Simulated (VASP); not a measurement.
# Ru (P6_3/mmc) in VASP: further runs

Ru is run at these levels: PBEsol; tasks: electric field gradients.

Program: VASP 6.6.1. These are calculated values, not measurements. Logs are shortened: lines on timing, memory, paths and dates and some standing lists are left out, and cuts for length are marked.

## 1. The cell of the first run

Symmetry: P6_3/mmc, No. 194, hexagonal system. Conventional cell: a = 2.706 Å, b = 2.706 Å, c = 4.282 Å, α = 90.00°, β = 90.00°, γ = 120.00°. Within 3.5 Å of Ru (site symmetry -6m2) lie 12 Ru at 2.65 to 2.71 Å.

## 2. Electric field gradients, PBEsol

The input, INCAR:

```
PREC = Accurate ; ENCUT = 520
EDIFF = 1E-8 ; ISMEAR = -1
SIGMA = 0.03 ; LREAL = False
LASPH = True ; NELM = 100
ALGO = Normal ; ISIF = 2
LWAVE = False ; LCHARG = False
GGA = PS ; LEFG = True
NBANDS = 21
```

The input, KPOINTS:

```
Automatic mesh
0
Gamma
  14 14 8
```

The input, POSCAR:

```
Ru
1.0
    2.7057993342      0.0000000000      0.0000000000
   -1.3528996671      2.3432909610      0.0000000000
    0.0000000000      0.0000000000      4.2819000000
Ru
2
Direct
    0.3333333333      0.6666666667      0.2500000000
    0.6666666667      0.3333333333      0.7500000000
```

Potentials or basis: VASP PAW PBE potentials, release 64 (Ru_pv).

The run is started by

```console
$ cat potpaw_PBE.64/Ru_pv/POTCAR > POTCAR
$ mpirun -np 1 vasp_std > vasp.out
```

OUTCAR:

```text
PREC = Accurate
   ENCUT = 520
   EDIFF = 1E-8
   ISMEAR = -1
   LREAL = False
   LASPH = True
   NELM = 100
   ISIF = 2
   GGA = PS

 ion  position               nearest neighbor table
   1  0.333  0.667  0.250-   2 2.65   2 2.65   2 2.65   2 2.65   2 2.65   2 2.65
   2  0.667  0.333  0.750-   1 2.65   1 2.65   1 2.65   1 2.65   1 2.65   1 2.65

  LATTYP: Found a hexagonal cell.
 ALAT       =     2.7057993342
 C/A-ratio  =     1.5824898565

  Lattice vectors:

 A1 = (   2.7057993342,   0.0000000000,   0.0000000000)
 A2 = (  -1.3528996671,   2.3432909610,   0.0000000000)
 A3 = (   0.0000000000,   0.0000000000,   4.2819000000)

Analysis of symmetry for initial positions (statically):
=====================================================================
 Subroutine PRICEL returns:
 Original cell was already a primitive cell.

 Routine SETGRP: Setting up the symmetry group for a
 hexagonal supercell.

 Subroutine GETGRP returns: Found 24 space group operations
 (whereof 12 operations were pure point group operations)
 out of a pool of 24 trial point group operations.

The static configuration has the point symmetry D_3d.
 The point group associated with its full space group is D_6h.

Analysis of symmetry for dynamics (positions and initial velocities):
=====================================================================
 Subroutine PRICEL returns:
 Original cell was already a primitive cell.

 Routine SETGRP: Setting up the symmetry group for a
 hexagonal supercell.

 Subroutine GETGRP returns: Found 24 space group operations
 (whereof 12 operations were pure point group operations)
 out of a pool of 24 trial point group operations.

The dynamic configuration has the point symmetry D_3d.
 The point group associated with its full space group is D_6h.

 Subroutine INISYM returns: Found 24 space group operations
 (whereof 12 operations are pure point group operations),
 and found     1 'primitive' translations

----------------------------------------------------------------------------------------

                                     Primitive cell

  volume of cell :      27.1493

  direct lattice vectors                    reciprocal lattice vectors
[... 122 lines left out ...]
 NGX is ok and might be reduce to    20

 number of electron      28.0000008 magnetization

 Free energy of the ion-electron system (eV)
  ---------------------------------------------------
  ext. energy  EPLUGINS =         0.00000000
  ---------------------------------------------------
  free energy    TOTEN  =       -20.32889306 eV

  energy without entropy =      -20.32201774  energy(sigma->0) =      -20.32545540

 E-fermi :  12.6866     XC(G=0): -14.2820

 val. band max:       12.6719152201   @ k =   0.2857   0.1429   0.1250
 cond. band min:      12.6908248816   @ k =   0.0000   0.0000   0.3750
 fundamental gap:      0.0189096615
 Fermi energy:        12.6865796638

 k-point     1 :       0.0000    0.0000    0.0000
  band No.  band energies     occupation
      1     -30.9056      2.00000
      2     -29.9594      2.00000
      3     -29.9594      2.00000
      4     -29.7883      2.00000
      5     -29.7883      2.00000
      6     -29.7548      2.00000
[... 565 lines left out ...]
     20      22.9784      0.00000
     21      22.9788      0.00000

 [... further k-points ...]

------------------------ aborting loop because EDIFF is reached ----------------------------------------

  FORCE on cell =-STRESS in cart. coord.  units (eV):
  Direction    XX          YY          ZZ          XY          YZ          ZX
  --------------------------------------------------------------------------------------
  -------------------------------------------------------------------------------------
  Total       -0.9594138     -0.9594138     -1.3065369      0.0000000     -0.0000000     -0.0000000
  in kB      -56.6184803    -56.6184803    -77.1034707      0.0000000     -0.0000000     -0.0000000
  external PRESSURE =     -63.4468105 kB  Pullay stress =       0.0000000 kB

 VOLUME and BASIS-vectors are now :
 -----------------------------------------------------------------------------
  energy-cutoff  :      520.00
  volume of cell :       27.15
      direct lattice vectors                 reciprocal lattice vectors
     2.705799334  0.000000000  0.000000000     0.369576556  0.213375124  0.000000000
    -1.352899667  2.343290961  0.000000000     0.000000000  0.426750249  0.000000000
     0.000000000  0.000000000  4.281900000     0.000000000  0.000000000  0.233541185

 POSITION                                       TOTAL-FORCE (eV/Angst)
 -----------------------------------------------------------------------------------
     -0.00000      1.56219      1.07048         0.000000      0.000000      0.000000
      1.35290      0.78110      3.21143        -0.000000     -0.000000      0.000000
 -----------------------------------------------------------------------------------
    total drift:                               -0.000000      0.000000     -0.000000

  FREE ENERGIE OF THE ION-ELECTRON SYSTEM (eV)
  ---------------------------------------------------
  free  energy   TOTEN  =       -20.3288930636 eV

  energy  without entropy=      -20.3220177388  energy(sigma->0) =      -20.32545540

 Electric field gradients (V/A^2)
---------------------------------------------------------------------
 ion       V_xx      V_yy      V_zz      V_xy      V_xz      V_yz
---------------------------------------------------------------------
   1       6.662     6.664   -13.326     0.002     0.000    -0.000
   2       6.662     6.664   -13.326     0.002    -0.000     0.000
---------------------------------------------------------------------

 Electric field gradients after diagonalization (V/A^2)
 (convention: |V_zz| > |V_xx| > |V_yy|)
----------------------------------------------------------------------
 ion       V_xx      V_yy      V_zz     asymmetry (V_yy - V_xx)/ V_zz
----------------------------------------------------------------------
   1       6.665     6.661   -13.326       0.000
   2       6.665     6.661   -13.326       0.000
----------------------------------------------------------------------

           NMR quadrupolar parameters

 Cq : quadrupolar parameter    Cq=e*Q*V_zz/h
 eta: asymmetry parameters     (V_yy - V_xx)/ V_zz
 Q  : nuclear electric quadrupole moment in mb (millibarn)
----------------------------------------------------------------------
 ion       Cq(MHz)       eta       Q (mb)
----------------------------------------------------------------------
   1      -0.032       0.000       1.000
   2      -0.032       0.000       1.000
----------------------------------------------------------------------
```

stdout:

```text
POSCAR found type information on POSCAR Ru
 POSCAR found :  1 types and       2 ions
 scaLAPACK will be used
 -----------------------------------------------------------------------------
|                                                                             |
|                                                                             |
|     You enforced a specific xc type in the INCAR file but a different       |
|     I HOPE YOU KNOW WHAT YOU ARE DOING!                                     |
|                                                                             |
 -----------------------------------------------------------------------------

 LDA part: xc-table for (Slater+PW92), standard interpolation
 POSCAR, INCAR and KPOINTS ok, starting setup
 FFT: planning ... GRIDC
 FFT: planning ... GRID_SOFT
 FFT: planning ... GRID
 WAVECAR not read
 entering main loop
ion   1

ion   2
```

Run time: 54 s. Hardware: 1 thread of Intel Xeon Platinum 8259CL at 2.50GHz (Skylake/Cascade Lake), shared host; peak memory 0.17 GiB.

Results:

```
Free energy                             : -20.3289 eV
Pressure                                : -6.3 GPa
Band gap on the k mesh                  : zero (bands 14 and 15 overlap by 3.15 eV)
Largest electric field gradient by atom : Ru -13.3 V/Å²
```

Levels at points of the mesh, in eV from the Fermi level:
| k point | band 11 | band 12 | band 13 | band 14 | band 15 | band 16 | band 17 | band 18 |
| --- | --- | --- | --- | --- | --- | --- | --- | --- |
| (0.00, 0.00, 0.00) | -2.42 | -1.90 | -1.90 | -1.38 | -1.38 | 1.21 | 1.21 | 1.25 |
| (0.50, 0.00, 0.00) | -2.07 | -1.81 | -1.52 | 1.46 | 1.88 | 1.95 | 4.07 | 6.11 |
| (0.00, 0.00, 0.50) | -2.75 | -2.75 | -2.73 | -2.73 | 0.57 | 0.57 | 0.57 | 0.57 |
| (0.50, 0.00, 0.50) | -1.05 | -1.05 | 0.44 | 0.44 | 1.71 | 1.71 | 3.38 | 3.38 |

Electric field gradients, principal values (V/Å²):
```csv
atom,least,middle,greatest (by size)
1 Ru,6.661,6.665,-13.326
2 Ru,6.661,6.665,-13.326
```

Caveat: the cell stands under tension; without QUAD_EFG the Cq values of the log hold for a quadrupole moment of 1 mb, not for the nuclei; the PAW data sets were made with another functional, which shifts forces and pressure a little.

## 3. Electric field gradients, PBEsol (zz strain of +3 %)

The input, INCAR:

```
SYSTEM = Ru
PREC     = Accurate       ! precision mode
ENCUT    = 400            ! plane-wave cutoff, eV
EDIFF    = 1E-8           ! SCF threshold, eV
ISMEAR   = -1             ! smearing method
SIGMA    = 0.03           ! smearing width, eV
LREAL    = .FALSE.        ! projectors in reciprocal space
LASPH    = .TRUE.         ! aspherical terms in the spheres
NELM     = 120            ! most SCF steps
ALGO     = Normal         ! electronic algorithm
ISIF     = 2              ! what is computed and relaxed
LWAVE    = .FALSE.        ! write WAVECAR
LCHARG   = .FALSE.        ! write CHGCAR
GGA      = PS             ! functional
LEFG     = .TRUE.       
NBANDS   = 21             ! bands
GGA_COMPAT= .FALSE.
```

The input, KPOINTS:

```
Automatic mesh
0
G
  14 14 8
  0 0 0
```

Edit POSCAR of step 2 so:

```diff
@@ -4,3 +4,3 @@
    -1.3528996671      2.3432909610      0.0000000000
-    0.0000000000      0.0000000000      4.2819000000
+    0.0000000000      0.0000000000      4.4103570000
 Ru
```

Potentials or basis: VASP PAW PBE potentials, release 64 (Ru_pv).

The run is started by

```console
$ cat potpaw_PBE.64/Ru_pv/POTCAR > POTCAR
$ mpirun -np 1 vasp_std > vasp.out
```

OUTCAR:

```text
SYSTEM = Ru
   PREC = Accurate
   ENCUT = 400
   EDIFF = 1E-8
   ISMEAR = -1
   LREAL = .FALSE.
   LASPH = .TRUE.
   NELM = 120
   ISIF = 2
   GGA = PS

 ion  position               nearest neighbor table
   1  0.333  0.667  0.250-   2 2.70   2 2.70   2 2.70   2 2.70   2 2.70   2 2.70
   2  0.667  0.333  0.750-   1 2.70   1 2.70   1 2.70   1 2.70   1 2.70   1 2.70

  LATTYP: Found a hexagonal cell.
 ALAT       =     2.7057993342
 C/A-ratio  =     1.6299645522

  Lattice vectors:

 A1 = (   2.7057993342,   0.0000000000,   0.0000000000)
 A2 = (  -1.3528996671,   2.3432909610,   0.0000000000)
 A3 = (   0.0000000000,   0.0000000000,   4.4103570000)

Analysis of symmetry for initial positions (statically):
=====================================================================
 Subroutine PRICEL returns:
 Original cell was already a primitive cell.

 Routine SETGRP: Setting up the symmetry group for a
 hexagonal supercell.

 Subroutine GETGRP returns: Found 24 space group operations
 (whereof 12 operations were pure point group operations)
 out of a pool of 24 trial point group operations.

The static configuration has the point symmetry D_3d.
 The point group associated with its full space group is D_6h.

Analysis of symmetry for dynamics (positions and initial velocities):
=====================================================================
 Subroutine PRICEL returns:
 Original cell was already a primitive cell.

 Routine SETGRP: Setting up the symmetry group for a
 hexagonal supercell.

 Subroutine GETGRP returns: Found 24 space group operations
 (whereof 12 operations were pure point group operations)
 out of a pool of 24 trial point group operations.

The dynamic configuration has the point symmetry D_3d.
 The point group associated with its full space group is D_6h.

 Subroutine INISYM returns: Found 24 space group operations
 (whereof 12 operations are pure point group operations),
 and found     1 'primitive' translations

----------------------------------------------------------------------------------------

                                     Primitive cell

  volume of cell :      27.9638

  direct lattice vectors                    reciprocal lattice vectors
     2.705799334  0.000000000  0.000000000     0.369576556  0.213375124  0.000000000
    -1.352899667  2.343290961  0.000000000     0.000000000  0.426750249  0.000000000
     0.000000000  0.000000000  4.410357000     0.000000000  0.000000000  0.226739015

  length of vectors
     2.705799334  2.705799334  4.410357000     0.426750249  0.426750249  0.226739015

  position of ions in fractional coordinates (direct lattice)
     0.333333333  0.666666667  0.250000000
     0.666666667  0.333333333  0.750000000

  ion indices of the primitive-cell ions
   primitive index   ion index
                 1           1
                 2           2

----------------------------------------------------------------------------------------

 KPOINTS: Automatic mesh
[... 73 lines left out ...]
   NFREE  =      0    steps in history (QN), initial steepest desc. (CG)
   ISIF   =      2    stress and relaxation
   ISYM   =      2    0-nonsym 1-usesym 2-fastsym
   POTIM  = 0.5000    time-step for ionic-motion
   TEBEG  =    0.0;   TEEND  =   0.0 temperature during run
   PSTRESS=    0.0 pullay stress
   NELECT =      28.0000    total number of electrons
   NUPDOWN=      -1.0000    fix difference up-down
   EMIN   =  10.00;   EMAX   =-10.00  energy-range for DOS
   EFERMI =   0.00;   METHOD = LEGACY
   ISMEAR =    -1;   SIGMA  =   0.03  broadening in eV -4-tet -1-fermi 0-gaus
   EFERMI_NEDOS =   21; number of points for ismear=-14 and -15
   IALGO  =     38    algorithm
   IMIX   =      4    mixing-type and parameters
     AMIX     =   0.40;   BMIX     =  1.00
     AMIX_MAG =   1.60;   BMIX_MAG =  1.00
  volume/ion in A,a.u.               =      13.98        94.35
  Fermi-wavevector in a.u.,A,eV,Ry     =   1.637806  3.095004 36.496361  2.682407
  Thomas-Fermi vector in A             =   2.728884
   LORBIT       =      0    0 simple, 1 ext, 2 COOP (PROOUT), +10 PAW based schemes
   GGA     = PS    functional components
   LHFCALC =     F    Hartree Fock is set to
   AEXX    =    0.0000 exact exchange contribution
   IVDW    =     0    specifies the selected vdW correction
   LEPSILON=     F    determine dielectric tensor
   LRPA    =     F    only Hartree local field effects (RPA)
 non-spin polarized calculation
  energy-cutoff  :      400.00
  volume of cell :       27.96
 maximum number of plane-waves:       537
 NGX is ok and might be reduce to    18

 number of electron      27.9999985 magnetization

 Free energy of the ion-electron system (eV)
  ---------------------------------------------------
  ext. energy  EPLUGINS =         0.00000000
  ---------------------------------------------------
  free energy    TOTEN  =       -20.24408025 eV

  energy without entropy =      -20.23633958  energy(sigma->0) =      -20.24020992

 E-fermi :  12.1538     XC(G=0): -14.1004

 val. band max:       12.1529605834   @ k =   0.1429   0.1429   0.1250
 cond. band min:      12.1759104506   @ k =   0.2857  -0.0000   0.2500
 fundamental gap:      0.0229498672
 Fermi energy:        12.1537630632

 k-point     1 :       0.0000    0.0000    0.0000
  band No.  band energies     occupation
      1     -31.2850      2.00000
      2     -30.4303      2.00000
      3     -30.4303      2.00000
      4     -30.3082      2.00000
      5     -30.2969      2.00000
      6     -30.2969      2.00000
[... 565 lines left out ...]
     20      22.4995      0.00000
     21      22.5001      0.00000

 [... further k-points ...]

------------------------ aborting loop because EDIFF is reached ----------------------------------------

  FORCE on cell =-STRESS in cart. coord.  units (eV):
  Direction    XX          YY          ZZ          XY          YZ          ZX
  --------------------------------------------------------------------------------------
  -------------------------------------------------------------------------------------
  Total       -1.8863589     -1.8863589     -4.5113467     -0.0000000      0.0000000      0.0000000
  in kB     -108.0785103   -108.0785103   -258.4766011     -0.0000000      0.0000000      0.0000000
  external PRESSURE =    -158.2112073 kB  Pullay stress =       0.0000000 kB

 VOLUME and BASIS-vectors are now :
 -----------------------------------------------------------------------------
  energy-cutoff  :      400.00
  volume of cell :       27.96
      direct lattice vectors                 reciprocal lattice vectors
     2.705799334  0.000000000  0.000000000     0.369576556  0.213375124  0.000000000
    -1.352899667  2.343290961  0.000000000     0.000000000  0.426750249  0.000000000
     0.000000000  0.000000000  4.410357000     0.000000000  0.000000000  0.226739015

 POSITION                                       TOTAL-FORCE (eV/Angst)
 -----------------------------------------------------------------------------------
     -0.00000      1.56219      1.10259         0.000000     -0.000000      0.000000
      1.35290      0.78110      3.30777        -0.000000      0.000000      0.000000
 -----------------------------------------------------------------------------------
    total drift:                               -0.000000      0.000000     -0.000000

  FREE ENERGIE OF THE ION-ELECTRON SYSTEM (eV)
  ---------------------------------------------------
  free  energy   TOTEN  =       -20.2440802526 eV

  energy  without entropy=      -20.2363395786  energy(sigma->0) =      -20.24020992

 Electric field gradients (V/A^2)
---------------------------------------------------------------------
 ion       V_xx      V_yy      V_zz      V_xy      V_xz      V_yz
---------------------------------------------------------------------
   1       0.452     0.451    -0.903    -0.001     0.000    -0.000
   2       0.452     0.451    -0.903    -0.001    -0.000     0.000
---------------------------------------------------------------------

 Electric field gradients after diagonalization (V/A^2)
 (convention: |V_zz| > |V_xx| > |V_yy|)
----------------------------------------------------------------------
 ion       V_xx      V_yy      V_zz     asymmetry (V_yy - V_xx)/ V_zz
----------------------------------------------------------------------
   1       0.453     0.450    -0.903       0.003
   2       0.453     0.450    -0.903       0.003
----------------------------------------------------------------------

           NMR quadrupolar parameters

 Cq : quadrupolar parameter    Cq=e*Q*V_zz/h
 eta: asymmetry parameters     (V_yy - V_xx)/ V_zz
 Q  : nuclear electric quadrupole moment in mb (millibarn)
----------------------------------------------------------------------
 ion       Cq(MHz)       eta       Q (mb)
----------------------------------------------------------------------
   1      -0.002       0.003       1.000
   2      -0.002       0.003       1.000
----------------------------------------------------------------------
```

Run time: 57 s. Hardware: 1 thread of Intel Xeon 8481C, shared host; peak memory 0.15 GiB.

Results:

```
Free energy                             : -20.2441 eV
Pressure                                : -15.8 GPa
Band gap on the k mesh                  : zero (bands 14 and 15 overlap by 3.07 eV)
Largest electric field gradient by atom : Ru -0.9 V/Å²
```

Stress tensor (GPa, compression positive):
```
-10.81   0.00   0.00
  0.00 -10.81   0.00
  0.00   0.00 -25.85
```

Electric field gradients, principal values (V/Å²):
```csv
atom,least,middle,greatest (by size)
1 Ru,0.450,0.453,-0.903
2 Ru,0.450,0.453,-0.903
```

Caveat: the cell differs from its parent crystal (zz strain of +3 %); the stress differs along the axes, from -26 to -11 GPa; without QUAD_EFG the Cq values of the log hold for a quadrupole moment of 1 mb, not for the nuclei; the PAW data sets were made with another functional, which shifts forces and pressure a little.

The gap in the log of VASP goes by the Fermi energy; the results here count the filled bands.